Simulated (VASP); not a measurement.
Input of a VASP 6.6.1 run:

INCAR

```
SYSTEM = Al64O
PREC = Accurate ; ENCUT = 520
EDIFF = 1E-6 ; ISMEAR = 1
SIGMA = 0.1 ; LREAL = Auto
LASPH = .True. ; NELM = 100
ALGO = Normal ; ISIF = 2
LWAVE = .False. ; LCHARG = .False.
GGA = PE ; NBANDS = 137
LUSENCCL = .False.
```

The input KPOINTS:

```
Automatic mesh
0
Gamma
  2 2 2
  0 0 0
```

POSCAR

```
Al64O
1.0
    0.0000000000      8.0778592000      8.0778592000
    8.0778592000      0.0000000000      8.0778592000
    8.0778592000      8.0778592000      0.0000000000
Al O
64 1
Direct
    0.0002380072     -0.0021272666      0.0008277475
   -0.0002340218     -0.0001866155      0.2501542461
   -0.0007504161      0.0016792069      0.4994221852
   -0.0002323157     -0.0001872745      0.7500234818
   -0.0018353254      0.2479581019      0.0019141477
   -0.0007356809      0.2490881800      0.2519957711
   -0.0007570268      0.2490896680      0.4994290221
   -0.0018429463      0.2479531108      0.7517328793
   -0.0018661353      0.5014189577      0.0019289864
   -0.0002403318      0.4996809195      0.2501684051
   -0.0018774064      0.5014211305      0.4982987037
   -0.0158864648      0.5050036740      0.7553340331
    0.0002343926      0.7504954495      0.0008248246
    0.0002430551      0.7504883557      0.2482146128
   -0.0018632112      0.7515952356      0.4982952375
   -0.0018472521      0.7515889493      0.7517297017
    0.2502486215     -0.0035637630      0.0026495800
    0.2498520747     -0.0001758333      0.2501623177
    0.2498569010     -0.0001803515      0.4999300392
    0.2502447661     -0.0035740625      0.7504234403
    0.2515660316      0.2479609056      0.0019090494
    0.2498479149      0.2495862233      0.2501771384
    0.2515719145      0.2479481638      0.4983317582
    0.2552264763      0.2339256749      0.7552940405
    0.2502443659      0.5000800865      0.0026715823
    0.2502246492      0.5000783614      0.2468047675
    0.2551702204      0.5050012230      0.4842905391
    0.2551545074      0.5049782391      0.7553331790
    0.2513292727      0.7492509662     -0.0004062287
    0.2502214971      0.7523491630      0.2467810648
    0.2515630578      0.7515792508      0.4983124366
    0.2502444218      0.7523312088      0.7504179868
    0.5006493108     -0.0021281797      0.0008297580
    0.4989477245      0.0000442490      0.2503796980
    0.5006507993     -0.0021123594      0.5004097695
    0.5025182090     -0.0035818415      0.7504081172
    0.5006455884      0.2500586436      0.0008390551
    0.5006483505      0.2500590054      0.2482224795
    0.5017693434      0.2479543400      0.4983145246
    0.5017617564      0.2479588469      0.7517226590
    0.4994253905      0.5011510486     -0.0003954786
    0.5025034643      0.5000668459      0.2467894416
    0.5017578715      0.5014230755      0.4982956084
    0.5024919809      0.5000868332      0.7504054167
    0.4994128891      0.7492453478     -0.0003841501
    0.5006558179      0.7504992251      0.2482115176
    0.5006624778      0.7505184117      0.5003736095
    0.4994223776      0.7492485671      0.7514973605
    0.7501947735      0.0000395652     -0.0008764389
    0.7501943970      0.0000386428      0.2503869824
    0.7500128441     -0.0001974632      0.4999163271
    0.7500016474     -0.0001886090      0.7500310883
    0.7480324135      0.2500773370      0.0008229775
    0.7500041002      0.2495850943      0.2501519832
    0.7518222339      0.2490918287      0.4994185322
    0.7499957869      0.2495946698      0.7500200614
    0.7466104031      0.5000753117      0.0026718793
    0.7499951231      0.4997019530      0.2501576880
    0.7499945639      0.4996983570      0.4999181835
    0.7465967681      0.5000841465      0.7504145176
    0.7480353310      0.7504831503      0.0008217516
    0.7502108626      0.7488019913      0.2503710244
    0.7480408393      0.7504904130      0.5004161873
    0.7466173422      0.7523318620      0.7504149407
    0.1873930986      0.4372158130      0.6875547435
```

Potentials or basis: VASP PAW PBE potentials, release 64 (Al, O).

Launch:

```console
$ cat potpaw_PBE.64/Al/POTCAR potpaw_PBE.64/O/POTCAR > POTCAR
$ mpirun -np 1 vasp_std > vasp.out
```

Estimate the band gap on the k mesh.

zero (bands 99 and 100 overlap by 0.84 eV).

What does it give for the pressure?

0.7 GPa.

What does it give for the largest force?

0.028 eV/Å.

Forces in eV/Å, atoms in the order of the input:
```
Al   0.000 -0.001 -0.003
Al   0.001 -0.001  0.000
Al   0.000 -0.001  0.000
Al   0.001 -0.001  0.000
Al  -0.001 -0.003  0.003
Al  -0.002 -0.001  0.001
Al   0.001  0.002  0.001
Al   0.002  0.001  0.003
Al   0.001 -0.003  0.003
Al   0.001  0.000  0.001
Al   0.003 -0.001  0.003
Al   0.014 -0.015 -0.017
Al   0.000 -0.001  0.000
Al   0.001 -0.001 -0.001
Al  -0.002  0.004 -0.003
Al  -0.003  0.002 -0.004
Al   0.001 -0.002  0.003
Al   0.000  0.000  0.000
Al   0.000 -0.001 -0.001
Al   0.003  0.000  0.003
Al   0.000 -0.003  0.003
Al   0.000  0.000  0.001
Al   0.003  0.000  0.002
Al  -0.015  0.016 -0.017
Al  -0.004 -0.002 -0.004
Al   0.002  0.005 -0.003
Al  -0.018 -0.016  0.015
Al   0.014  0.016  0.015
Al   0.002 -0.002 -0.003
Al  -0.001  0.005 -0.003
Al  -0.002  0.002 -0.004
Al  -0.005 -0.001 -0.004
Al   0.000  0.002 -0.001
Al   0.001 -0.002  0.001
Al  -0.003  0.000  0.000
Al   0.004 -0.003  0.000
Al   0.001  0.000  0.001
Al   0.000  0.000  0.001
Al   0.004 -0.003  0.000
Al   0.003 -0.003  0.000
Al  -0.001  0.000 -0.002
Al   0.003  0.003 -0.004
Al   0.003 -0.002  0.001
Al  -0.003 -0.003 -0.005
Al   0.001  0.003  0.003
Al   0.001  0.000  0.000
Al   0.000  0.000  0.000
Al  -0.002 -0.002  0.002
Al   0.001 -0.001  0.002
Al   0.001  0.000  0.002
Al   0.001  0.000  0.000
Al   0.000  0.000  0.000
Al   0.000  0.001  0.001
Al   0.001 -0.001  0.001
Al   0.001  0.000 -0.002
Al   0.001  0.000  0.001
Al  -0.005  0.003  0.003
Al  -0.001  0.000 -0.001
Al   0.001  0.000  0.000
Al  -0.004  0.005  0.003
Al   0.000  0.001  0.002
Al   0.001 -0.001  0.002
Al  -0.001 -0.001  0.000
Al  -0.004  0.004  0.000
O    0.000  0.003 -0.001
```

The PBE single point behind this (65 atoms in its input) needed 8.2 min (wall time) on one NVIDIA H100 GPU, with one MPI rank of AMD EPYC 7R13 (Zen 3). The host and GPU were shared with other jobs, which can slow a run.
